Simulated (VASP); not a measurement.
# LiCl in VASP: notebook, part 2 of 2

VASP 6.6.1. The steps go on from the part before.

## 4. Single point, PBE

INCAR

```
PREC = Accurate
ENCUT = 520
EDIFF = 1E-7
ISMEAR = 0
SIGMA = 0.1
LREAL = F
LASPH = T
NELM = 100
ALGO = Normal
ISIF = 2
LWAVE = F
LCHARG = F
GGA = PE
NBANDS = 42
```

KPOINTS

```
Automatic mesh
0
Gamma
  6 6 1
```

POSCAR

```
LiCl
1.0
    3.9114750236      0.0022592336     -0.0013819211
   -1.9537667503      3.3798527750     -0.0006051935
   -0.0065072179     -0.0069142374     19.0308172899
Li Cl
6 6
Direct
    0.9940711351      0.0013895730      0.1879152767
    0.0050177355      0.0006640725      0.6873229129
    0.3382329803      0.6712744396      0.5202627146
    0.6673862927      0.3313175492      0.0209161549
    0.3325583903      0.6621755352      0.8534411320
    0.6634336174      0.3336331202      0.3533806893
   -0.0034848233      0.0001382570      0.3130288360
   -0.0016438738     -0.0050340794      0.8126420253
    0.3333979236      0.6642482861      0.9794121557
    0.6719155729      0.3382352425      0.4791539072
    0.3385383414      0.6679985284      0.6460117662
    0.6605767079      0.3339594758      0.1465124292
```

On the command line:

```bash
$ cat potpaw_PBE.64/Li_sv/POTCAR potpaw_PBE.64/Cl/POTCAR > POTCAR
$ mpirun -np 1 vasp_std > vasp.out
```

Wall time 11 min (1 thread of Intel Xeon 8259CL, shared host); peak memory 0.38 GiB.

The run converged. Its results:

```yaml
Free_energy: -44.5815 eV
Largest_force: 0.011 eV/Å
Band_gap_on_the_k_mesh: 5.95 eV
```

Forces in eV/Å, atoms in the order of the input:
```
Li   0.005 -0.001 -0.009
Li  -0.004 -0.001  0.001
Li   0.002 -0.001  0.008
Li  -0.004  0.002 -0.010
Li  -0.002  0.001  0.003
Li   0.000 -0.001  0.010
Cl   0.003  0.006 -0.005
Cl   0.004  0.004  0.003
Cl  -0.002 -0.002 -0.002
Cl  -0.005 -0.004 -0.007
Cl  -0.001 -0.002  0.000
Cl   0.003 -0.001  0.007
```

Levels at points of the mesh, in eV from the valence-band top:
```
           k point  band 27  band 28  band 29  band 30  band 31  band 32  band 33  band 34
(0.00, 0.00, 0.00)    -0.09    -0.03    -0.02     0.00     5.95     6.62     6.64     7.75
(0.50, 0.00, 0.00)    -0.45    -0.43    -0.34    -0.29     6.86     7.06     7.64     7.76
(0.00, 0.50, 0.00)    -0.46    -0.44    -0.34    -0.30     6.86     7.07     7.63     7.77
(0.50, 0.50, 0.00)    -0.45    -0.44    -0.35    -0.30     6.86     7.07     7.64     7.76
```

Caveat: the cutoff is under 1.25 times the usual one of these potentials, so pressure, stress and relaxed cells hold a basis-set (Pulay) error.

## 5. Relaxation of cell and atoms, PBE

INCAR

```
SYSTEM = LiCl
PREC = Accurate
ENCUT = 600
EDIFF = 1E-6
ISMEAR = 0
SIGMA = 0.02
LREAL = .FALSE.
LASPH = .TRUE.
NELM = 100
ALGO = Normal
ISIF = 3
LWAVE = .FALSE.
LCHARG = .FALSE.
GGA = PE
IBRION = 2
NSW = 100
EDIFFG = -0.01
```

KPOINTS

```
Automatic mesh
0
G
  6 6 2
  0 0 0
```

POSCAR

```
LiCl
1.0
    3.9039040289      0.0000000000      0.0000000000
   -1.9519520144      3.3808800630      0.0000000000
    0.0000000000      0.0000000000     19.0182962660
Li Cl
6 6
Direct
    0.0000000000      0.0000000000      0.1875667989
    0.0000000000      0.0000000000      0.6875667989
    0.3333333333      0.6666666667      0.5205846027
    0.6666666667      0.3333333333      0.0205846027
    0.3333333333      0.6666666667      0.8535221771
    0.6666666667      0.3333333333      0.3535221771
    0.0000000000      0.0000000000      0.3128113332
    0.0000000000      0.0000000000      0.8128113332
    0.3333333333      0.6666666667      0.9792565448
    0.6666666667      0.3333333333      0.4792565448
    0.3333333333      0.6666666667      0.6462585433
    0.6666666667      0.3333333333      0.1462585433
```

Potentials or basis: VASP PAW PBE potentials, release 64 (Li_sv, Cl).

On the command line:

```bash
$ cat potpaw_PBE.64/Li_sv/POTCAR potpaw_PBE.64/Cl/POTCAR > POTCAR
$ mpirun -np 1 vasp_std > vasp.out
```

OUTCAR:

```text
SYSTEM = LiCl
   PREC = Accurate
   ENCUT = 600
   EDIFF = 1E-6
   ISMEAR = 0
   LREAL = .FALSE.
   LASPH = .TRUE.
   NELM = 100
   ISIF = 3
   GGA = PE
   IBRION = 2
   NSW = 100
   EDIFFG = -0.01

 ion  position               nearest neighbor table
   1  0.000  0.000  0.188-   7 2.38  12 2.39  12 2.39  12 2.39
   2  0.000  0.000  0.688-   8 2.38  11 2.39  11 2.39  11 2.39
   3  0.333  0.667  0.521-  10 2.39  10 2.39  10 2.39  11 2.39
   4  0.667  0.333  0.021-   9 2.39   9 2.39   9 2.39  12 2.39
   5  0.333  0.667  0.854-   8 2.38   8 2.38   8 2.38   9 2.39
   6  0.667  0.333  0.354-   7 2.38   7 2.38   7 2.38  10 2.39
[... 783 lines left out ...]
  energy-cutoff  :      600.00
  volume of cell :      251.02
      direct lattice vectors                 reciprocal lattice vectors
     3.903904029  0.000000000  0.000000000     0.256153838  0.147890487  0.000000000
    -1.951952014  3.380880063  0.000000000     0.000000000  0.295780975  0.000000000
     0.000000000  0.000000000 19.018296266     0.000000000  0.000000000  0.052580946

 POSITION                                       TOTAL-FORCE (eV/Angst)
 -----------------------------------------------------------------------------------
      0.00000      0.00000      3.56720        -0.000000     -0.000000      0.000046
      0.00000      0.00000     13.07635        -0.000000     -0.000000      0.000046
     -0.00000      2.25392      9.90063         0.000000     -0.000000      0.000301
      1.95195      1.12696      0.39148         0.000000     -0.000000      0.000301
     -0.00000      2.25392     16.23254         0.000000     -0.000000     -0.000304
      1.95195      1.12696      6.72339         0.000000      0.000000     -0.000304
      0.00000      0.00000      5.94914        -0.000000     -0.000000      0.000396
      0.00000      0.00000     15.45829        -0.000000     -0.000000      0.000396
     -0.00000      2.25392     18.62379        -0.000000     -0.000000     -0.000383
      1.95195      1.12696      9.11464        -0.000000     -0.000000     -0.000383
     -0.00000      2.25392     12.29074        -0.000000     -0.000000     -0.000056
      1.95195      1.12696      2.78159        -0.000000      0.000000     -0.000056
 -----------------------------------------------------------------------------------
    total drift:                               -0.000000     -0.000000     -0.000315

  FREE ENERGIE OF THE ION-ELECTRON SYSTEM (eV)
  ---------------------------------------------------
  free  energy   TOTEN  =       -44.5815582097 eV

  energy  without entropy=      -44.5815582097  energy(sigma->0) =      -44.58155821

 reached required accuracy - stopping structural energy minimisation
```

OSZICAR:

```text
N       E                     dE             d eps       ncg     rms          rms(c)
DAV:   1     0.560996154072E+03    0.56100E+03   -0.27770E+04  1036   0.173E+03
DAV:   2     0.280129982910E+02   -0.53298E+03   -0.51186E+03  1356   0.389E+02
DAV:   3    -0.374370263499E+02   -0.65450E+02   -0.65263E+02  1396   0.123E+02
DAV:   4    -0.441646141608E+02   -0.67276E+01   -0.67104E+01  1867   0.397E+01
DAV:   5    -0.452459051442E+02   -0.10813E+01   -0.10811E+01  1624   0.101E+01    0.571E+00
DAV:   6    -0.444754914859E+02    0.77041E+00   -0.20586E+00  1179   0.593E+00    0.447E+00
DAV:   7    -0.444889597729E+02   -0.13468E-01   -0.55624E-01  1600   0.261E+00    0.279E+00
DAV:   8    -0.445695512926E+02   -0.80592E-01   -0.95464E-02  1278   0.164E+00    0.322E-01
DAV:   9    -0.445754568989E+02   -0.59056E-02   -0.15706E-02  1440   0.489E-01    0.157E-01
DAV:  10    -0.445813591261E+02   -0.59022E-02   -0.68816E-03  1146   0.397E-01    0.239E-02
DAV:  11    -0.445815161858E+02   -0.15706E-03   -0.26877E-04  1568   0.728E-02    0.940E-03
DAV:  12    -0.445815470655E+02   -0.30880E-04   -0.20978E-05  1163   0.229E-02    0.564E-03
DAV:  13    -0.445815569895E+02   -0.99241E-05   -0.10986E-05  1144   0.154E-02    0.181E-03
DAV:  14    -0.445815581508E+02   -0.11613E-05   -0.85799E-07   958   0.468E-03    0.719E-04
DAV:  15    -0.445815582097E+02   -0.58895E-07   -0.21360E-07   880   0.224E-03
   1 F= -.44581558E+02 E0= -.44581558E+02  d E =-.445816E+02
```

It took 7.4 min on 1 thread of Intel Xeon 8259CL, shared host; peak memory 0.41 GiB.

Results:

```
Free energy             : -44.5816 eV
Pressure after relaxing : 0.0 GPa
Band gap on the k mesh  : 5.97 eV
```

Final structure:
```
Li Cl
1.0
     3.90390    0.00000    0.00000
    -1.95195    3.38088    0.00000
     0.00000    0.00000   19.01830
Li Cl
6 6
Cartesian
  0.0000 0.0000 3.5672
  0.0000 0.0000 13.0763
  0.0000 2.2539 9.9006
  1.9520 1.1270 0.3915
  0.0000 2.2539 16.2325
  1.9520 1.1270 6.7234
  0.0000 0.0000 5.9491
  0.0000 0.0000 15.4583
  0.0000 2.2539 18.6238
  1.9520 1.1270 9.1146
  0.0000 2.2539 12.2907
  1.9520 1.1270 2.7816
```

Levels at points of the mesh, in eV from the valence-band top:
| k point | band 26 | band 27 | band 28 | band 29 | band 30 | band 31 | band 32 | band 33 | band 34 | band 35 |
| --- | --- | --- | --- | --- | --- | --- | --- | --- | --- | --- |
| (0.00, 0.00, 0.00) | -0.10 | -0.10 | -0.02 | -0.02 | 0.00 | 5.97 | 6.63 | 6.65 | 7.76 | 7.81 |
| (0.50, 0.00, 0.00) | -0.49 | -0.45 | -0.44 | -0.35 | -0.30 | 6.86 | 7.07 | 7.64 | 7.77 | 8.48 |
| (0.00, 0.00, 0.50) | -0.17 | -0.04 | -0.04 | -0.04 | -0.04 | 6.16 | 6.16 | 7.24 | 7.24 | 8.15 |
| (0.50, 0.00, 0.50) | -0.58 | -0.39 | -0.39 | -0.34 | -0.34 | 6.94 | 6.94 | 7.78 | 7.78 | 8.40 |

Caveat: the cutoff is under 1.25 times the usual one of these potentials, so pressure, stress and relaxed cells hold a basis-set (Pulay) error.

## 6. Overview

```csv
task,cell,k mesh,cutoff (eV),smearing,gap on the mesh (eV),pressure (GPa),relaxed volume (Å³/atom),largest force (eV/Å)
single point,"a = 3.906, b = 3.906, c = 19.028 Å, angles 90.0, 90.0, 120.0°, 12 atoms, atomic positions A",6 × 6 × 2,520,gaussian 0.02 eV,5.96,-,-,-
relaxation of cell and atoms,"relaxed from a = 3.507, b = 3.507, c = 17.179 Å, angles 90.0, 90.0, 120.0°, 12 atoms, atomic positions B",6 × 6 × 1,600,gaussian 0.1 eV,6.01,0.1,20.76,0.02
single point,"a = 3.911, b = 3.904, c = 19.031 Å, angles 90.0, 90.0, 120.0°, 12 atoms, atomic positions C",6 × 6 × 1,520,gaussian 0.1 eV,5.95,-,-,0.01
relaxation of cell and atoms,"relaxed from a = 3.904, b = 3.904, c = 19.018 Å, angles 90.0, 90.0, 120.0°, 12 atoms, atomic positions A",6 × 6 × 2,600,gaussian 0.02 eV,5.97,0.0,20.92,-
```

Alike in all rows: level PBE; potentials or basis VASP PAW PBE potentials, release 64 (Li_sv, Cl); no spin polarisation.

Caveats: the cutoff is under 1.25 times the usual one of these potentials, so pressure, stress and relaxed cells hold a basis-set (Pulay) error; the volume moved by over 15 % at a fixed basis, so the end points are rough (at least some runs).

Total energies depend on the potentials used, so only differences within one code and one set of settings carry meaning.
